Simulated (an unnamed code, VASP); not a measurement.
## BN: VASP beside the unnamed code

```
B N
1.0
     2.30100    0.00000    0.00000
    -1.15050    1.99272    0.00000
     0.00000    0.00000   28.00000
B N
1 1
Direct
  0.33333 0.66667 0.51786
  0.66667 0.33333 0.48214
```

Alike in both runs: task single point; functional LDA; k mesh 12 × 12 × 1; occupations gaussian, width 0.02 eV; no spin polarisation.

|  | VASP | unnamed code |
| --- | --- | --- |
| version | VASP 6.6.1 | unnamed code |
| potentials or method | VASP PAW LDA potentials, release 64 (B, N), cutoff 520 eV | scalar-relativistic, plane waves, PAW |
| valence electrons in the cell | 8 | 8 |

|  | VASP | unnamed code | unnamed code less VASP |
| --- | --- | --- | --- |
| gap on the k mesh at the Fermi level (eV) | none | none | - |
| rms of the force components (eV/Å) | 3.438 | 3.459 | +0.0206 |
| work function, face that differs most (eV) | 7.65 | 7.64 | -0.008 |

LDA's correlation is that of Perdew and Zunger in VASP and of Perdew and Wang (1992) in the unnamed code. Atom by atom the forces differ by 0.021 eV/Å (rms over components). A gap of «none» marks a metal or a gap that the smearing closes. The unnamed code's warnings: xc potential rough in thin density.

How long it took:

|  | VASP | unnamed code |
| --- | --- | --- |
| wall time | not given | 3.1 s |
| run on | 1 core | 1 thread |
| processor | Intel Xeon Platinum 8375C (Ice Lake) | Intel Xeon 6975P-C (Granite Rapids) |
| launch command | `mpirun -np 1 vasp_std > vasp.out` | `dft run input.yaml --threads 1 --pin off --max-ram 3072MiB --backend cpu --events-out ev --progress --plain --runs-dir out` |

Each time is that of a single run on a shared host, so it is rough. A time includes anything else that the run computed. The unnamed code was a development build. These times show the scale of the cost.
